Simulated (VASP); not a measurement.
# As (Pm-3m) in VASP: single point with LDA

Aim: the single point of As with LDA.

Program: VASP 6.6.1. These are calculated values, not measurements. Logs are shortened: lines on timing, memory, paths and dates and some standing lists are left out, and cuts for length are marked.

### 1 The cell of the first run

It takes space group Pm-3m (No. 221, cubic). Conventional cell: a = 5.880 Å, b = 5.880 Å, c = 5.880 Å, α = 90.00°, β = 90.00°, γ = 90.00°.

This isn't the form of As at room conditions, which is rhombohedral.

### 2 Single point, LDA

The input, INCAR:

```
SYSTEM = As
PREC = Accurate ; ENCUT = 500
EDIFF = 1E-6 ; ISMEAR = -1
SIGMA = 0.1 ; LREAL = .FALSE.
LASPH = .TRUE. ; NELM = 120
ALGO = Normal ; ISIF = 2
LWAVE = .FALSE. ; LCHARG = .FALSE.
GGA = CA ; NBANDS = 8
GGA_COMPAT = .FALSE.
```

The input, KPOINTS:

```
regular mesh
0
G
  4 4 4
  0 0 0
```

The input, POSCAR:

```
As
1.0
    5.8800000000      0.0000000000      0.0000000000
    0.0000000000      5.8800000000      0.0000000000
    0.0000000000      0.0000000000      5.8800000000
As
1
Direct
    0.5000000000      0.5000000000      0.5000000000
```

Potentials or basis: VASP PAW LDA potentials, release 64 (As).

The run is started by

```
$ cat potpaw_LDA.64/As/POTCAR > POTCAR
$ mpirun -np 1 vasp_std > vasp.out
```

OUTCAR:

```text
SYSTEM = As
   PREC = Accurate
   ENCUT = 500
   EDIFF = 1E-6
   ISMEAR = -1
   LREAL = .FALSE.
   LASPH = .TRUE.
   NELM = 120
   ISIF = 2
   GGA = CA

 ion  position               nearest neighbor table
   1  0.500  0.500  0.500-

  LATTYP: Found a simple cubic cell.
 ALAT       =     5.8800000000

  Lattice vectors:

 A1 = (   5.8800000000,   0.0000000000,   0.0000000000)
 A2 = (   0.0000000000,   5.8800000000,   0.0000000000)
 A3 = (   0.0000000000,   0.0000000000,   5.8800000000)

Analysis of symmetry for initial positions (statically):
=====================================================================
 Subroutine PRICEL returns:
 Original cell was already a primitive cell.

 Routine SETGRP: Setting up the symmetry group for a
 simple cubic supercell.

 Subroutine GETGRP returns: Found 48 space group operations
 (whereof 48 operations were pure point group operations)
 out of a pool of 48 trial point group operations.

The static configuration has the point symmetry O_h .

Analysis of symmetry for dynamics (positions and initial velocities):
=====================================================================
 Subroutine PRICEL returns:
 Original cell was already a primitive cell.

 Routine SETGRP: Setting up the symmetry group for a
 simple cubic supercell.

 Subroutine GETGRP returns: Found 48 space group operations
 (whereof 48 operations were pure point group operations)
 out of a pool of 48 trial point group operations.

The dynamic configuration has the point symmetry O_h .

 Subroutine INISYM returns: Found 48 space group operations
 (whereof 48 operations are pure point group operations),
 and found     1 'primitive' translations

----------------------------------------------------------------------------------------

                                     Primitive cell

  volume of cell :     203.2975

  direct lattice vectors                    reciprocal lattice vectors
     5.880000000  0.000000000  0.000000000     0.170068027  0.000000000  0.000000000
     0.000000000  5.880000000  0.000000000     0.000000000  0.170068027  0.000000000
     0.000000000  0.000000000  5.880000000     0.000000000  0.000000000  0.170068027

  length of vectors
     5.880000000  5.880000000  5.880000000     0.170068027  0.170068027  0.170068027

  position of ions in fractional coordinates (direct lattice)
     0.500000000  0.500000000  0.500000000

  ion indices of the primitive-cell ions
   primitive index   ion index
                 1           1

----------------------------------------------------------------------------------------

 KPOINTS: regular mesh

Automatic generation of k-mesh.
 Grid dimensions read from file:
 generate k-points for:    4    4    4

 Generating k-lattice:

  Cartesian coordinates                     Fractional coordinates (reciprocal lattice)
     0.042517007  0.000000000  0.000000000     0.250000000  0.000000000  0.000000000
     0.000000000  0.042517007  0.000000000     0.000000000  0.250000000  0.000000000
     0.000000000  0.000000000  0.042517007     0.000000000  0.000000000  0.250000000

  Length of vectors
     0.042517007  0.042517007  0.042517007

  Shift w.r.t. Gamma in fractional coordinates (k-lattice)
     0.000000000  0.000000000  0.000000000

 Subroutine IBZKPT returns following result:
 ===========================================

 Found     10 irreducible k-points:

 Following reciprocal coordinates:
            Coordinates               Weight
  0.000000  0.000000  0.000000      1.000000
  0.250000  0.000000  0.000000      6.000000
  0.500000  0.000000  0.000000      3.000000
  0.250000  0.250000  0.000000     12.000000
  0.500000  0.250000  0.000000     12.000000
  0.500000  0.500000  0.000000      3.000000
  0.250000  0.250000  0.250000      8.000000
  0.500000  0.250000  0.250000     12.000000
  0.500000  0.500000  0.250000      6.000000
  0.500000  0.500000  0.500000      1.000000
   k-points           NKPTS =     10   k-points in BZ     NKDIM =     10   number of bands    NBANDS=      8
   number of dos      NEDOS =    301   number of ions     NIONS =      1
   total plane-waves  NPLWV = 110592
   dimension x,y,z NGX =    48 NGY =   48 NGZ =   48
   dimension x,y,z NGXF=    96 NGYF=   96 NGZF=   96
   ions per type =               1
   NGX,Y,Z   is equivalent  to a cutoff of  13.57, 13.57, 13.57 a.u.
   NGXF,Y,Z  is equivalent  to a cutoff of  27.14, 27.14, 27.14 a.u.
 SYSTEM =  As
   PREC   = accura    normal or accurate (medium, high low for compatibility)
   ISTART =      0    job   : 0-new  1-cont  2-samecut
   ICHARG =      2    charge: 1-file 2-atom 10-const
   ISPIN  =      1    spin polarized calculation?
   LNONCOLLINEAR =      F non collinear calculations
   LSORBIT =      F    spin-orbit coupling
   LASPH  =      T    aspherical Exc in radial PAW
   ENCUT  =  500.0 eV  36.75 Ry    6.06 a.u.  10.72 10.72 10.72*2*pi/ulx,y,z
   NELM   =    120;   NELMIN=  2; NELMDL= -5     # of ELM steps
   EDIFF  = 0.1E-05   stopping-criterion for ELM
   LREAL  =      F    real-space projection
   EDIFFG = 0.1E-04   stopping-criterion for IOM
   NSW    =      0    number of steps for IOM
   IBRION =     -1    ionic relax: 0-MD 1-quasi-New 2-CG
   NFREE  =      0    steps in history (QN), initial steepest desc. (CG)
   ISIF   =      2    stress and relaxation
   ISYM   =      2    0-nonsym 1-usesym 2-fastsym
   POTIM  = 0.5000    time-step for ionic-motion
   TEBEG  =    0.0;   TEEND  =   0.0 temperature during run
   PSTRESS=    0.0 pullay stress
   NELECT =       5.0000    total number of electrons
   NUPDOWN=      -1.0000    fix difference up-down
   EMIN   =  10.00;   EMAX   =-10.00  energy-range for DOS
   EFERMI =   0.00;   METHOD = LEGACY
   ISMEAR =    -1;   SIGMA  =   0.10  broadening in eV -4-tet -1-fermi 0-gaus
   EFERMI_NEDOS =   21; number of points for ismear=-14 and -15
   IALGO  =     38    algorithm
   IMIX   =      4    mixing-type and parameters
     AMIX     =   0.40;   BMIX     =  1.00
     AMIX_MAG =   1.60;   BMIX_MAG =  1.00
  volume/ion in A,a.u.               =     203.30      1371.92
  Fermi-wavevector in a.u.,A,eV,Ry     =   0.476088  0.899676  3.083897  0.226660
  Thomas-Fermi vector in A             =   1.471288
   LORBIT       =      0    0 simple, 1 ext, 2 COOP (PROOUT), +10 PAW based schemes
   GGA     = CA    functional components
   LHFCALC =     F    Hartree Fock is set to
   AEXX    =    0.0000 exact exchange contribution
   IVDW    =     0    specifies the selected vdW correction
   LEPSILON=     F    determine dielectric tensor
   LRPA    =     F    only Hartree local field effects (RPA)
 non-spin polarized calculation
  energy-cutoff  :      500.00
  volume of cell :      203.30
 maximum number of plane-waves:      5232
 NGX is ok and might be reduce to    48

 number of electron       4.9999999 magnetization

 Free energy of the ion-electron system (eV)
  ---------------------------------------------------
  ext. energy  EPLUGINS =         0.00000000
  ---------------------------------------------------
  free energy    TOTEN  =        -0.48357161 eV

  energy without entropy =       -0.11188976  energy(sigma->0) =       -0.29773069

 E-fermi :  -4.3277     XC(G=0):  -3.1676

 val. band max:       -4.3288764950   @ k =   0.5000   0.2500   0.0000
 cond. band min:      -4.3234156405   @ k =   0.2500   0.2500   0.2500
 fundamental gap:      0.0054608545
 Fermi energy:        -4.3277305226

 k-point     1 :       0.0000    0.0000    0.0000
  band No.  band energies     occupation
      1     -13.6807      2.00000
      2      -4.2322      0.55544
      3      -4.2322      0.55544
      4      -4.2322      0.55544
      5      -0.5510      0.00000
      6       2.2325      0.00000
      7       2.2325      0.00000
      8       4.3019      0.00000

 k-point     2 :       0.2500    0.0000    0.0000
  band No.  band energies     occupation
      1     -13.6771      2.00000
      2      -4.3633      1.17581
      3      -4.2206      0.51040
      4      -4.2206      0.51040
      5      -0.1656      0.00000
      6       1.9630      0.00000
      7       2.4115      0.00000
      8       3.7844      0.00000

 k-point     3 :       0.5000    0.0000    0.0000
  band No.  band energies     occupation
      1     -13.6736      2.00000
      2      -4.4816      1.64649
      3      -4.2090      0.46737
      4      -4.2090      0.46737
      5       0.4900      0.00000
      6       1.1822      0.00000
      7       2.6647      0.00000
      8       3.4589      0.00000

 k-point     4 :       0.2500    0.2500    0.0000
  band No.  band energies     occupation
      1     -13.6737      2.00000
      2      -4.3538      1.12967
      3      -4.3385      1.05398
      4      -4.2095      0.46941
      5       0.2082      0.00000
      6       2.0235      0.00000
      7       2.2627      0.00000
      8       3.0948      0.00000

 k-point     5 :       0.5000    0.2500    0.0000
  band No.  band energies     occupation
      1     -13.6702      2.00000
      2      -4.4604      1.58059
      3      -4.3289      1.00573
      4      -4.1983      0.43033
      5       0.9322      0.00000
      6       1.2001      0.00000
      7       2.6635      0.00000
      8       2.7386      0.00000

 k-point     6 :       0.5000    0.5000    0.0000
  band No.  band energies     occupation
      1     -13.6667      2.00000
      2      -4.4388      1.50435
      3      -4.4388      1.50435
      4      -4.1876      0.39516
      5       1.2063      0.00000
      6       1.6566      0.00000
      7       2.2731      0.00000
      8       2.2731      0.00000

 k-point     7 :       0.2500    0.2500    0.2500
  band No.  band energies     occupation
      1     -13.6702      2.00000
      2      -4.3436      1.07913
      3      -4.3234      0.97843
      4      -4.3234      0.97843
      5       0.5580      0.00000
      6       2.3093      0.00000
      7       2.3093      0.00000
      8       2.5388      0.00000

 k-point     8 :       0.5000    0.2500    0.2500
  band No.  band energies     occupation
      1     -13.6668      2.00000
      2      -4.4406      1.51123
      3      -4.3198      0.96016
      4      -4.3081      0.90201
      5       1.3100      0.00000
      6       1.3641      0.00000
      7       2.3476      0.00000
      8       3.0385      0.00000

 k-point     9 :       0.5000    0.5000    0.2500
  band No.  band energies     occupation
      1     -13.6634      2.00000
      2      -4.4204      1.43286
      3      -4.4204      1.43286
      4      -4.2988      0.85621
      5       1.4366      0.00000
      6       2.0531      0.00000
      7       2.0531      0.00000
      8       2.3177      0.00000

 k-point    10 :       0.5000    0.5000    0.5000
  band No.  band energies     occupation
      1     -13.6600      2.00000
      2      -4.4017      1.35397
      3      -4.4017      1.35397
      4      -4.4017      1.35397
      5       1.8418      0.00000
      6       1.8418      0.00000
      7       1.8418      0.00000
      8       2.9203      0.00000

------------------------ aborting loop because EDIFF is reached ----------------------------------------

  FORCE on cell =-STRESS in cart. coord.  units (eV):
  Direction    XX          YY          ZZ          XY          YZ          ZX
  --------------------------------------------------------------------------------------
  -------------------------------------------------------------------------------------
  Total       -0.2738800     -0.2738800     -0.2738800     -0.0000000     -0.0000000      0.0000000
  in kB       -2.1584346     -2.1584346     -2.1584346     -0.0000000     -0.0000000      0.0000000
  external PRESSURE =      -2.1584346 kB  Pullay stress =       0.0000000 kB

 VOLUME and BASIS-vectors are now :
 -----------------------------------------------------------------------------
  energy-cutoff  :      500.00
  volume of cell :      203.30
      direct lattice vectors                 reciprocal lattice vectors
     5.880000000  0.000000000  0.000000000     0.170068027  0.000000000  0.000000000
     0.000000000  5.880000000  0.000000000     0.000000000  0.170068027  0.000000000
     0.000000000  0.000000000  5.880000000     0.000000000  0.000000000  0.170068027

 POSITION                                       TOTAL-FORCE (eV/Angst)
 -----------------------------------------------------------------------------------
      2.94000      2.94000      2.94000         0.000000      0.000000      0.000000
 -----------------------------------------------------------------------------------
    total drift:                                0.000000     -0.000000     -0.000000

  FREE ENERGIE OF THE ION-ELECTRON SYSTEM (eV)
  ---------------------------------------------------
  free  energy   TOTEN  =        -0.4835716093 eV

  energy  without entropy=       -0.1118897626  energy(sigma->0) =       -0.29773069
```

Wall time 24 s (1 thread of Intel Xeon 8259CL, shared host); peak memory 0.24 GiB.

What came out:

```
Free energy            : -0.4836 eV
Pressure               : -0.2 GPa
Band gap on the k mesh : zero (an odd number of electrons rules out a gap without spin polarisation)
```

Caveat: the nearest neighbours stand farther apart than a usual bond; an odd number of electrons without spin polarisation forces a metal; a magnetic or distorted state may lie lower.
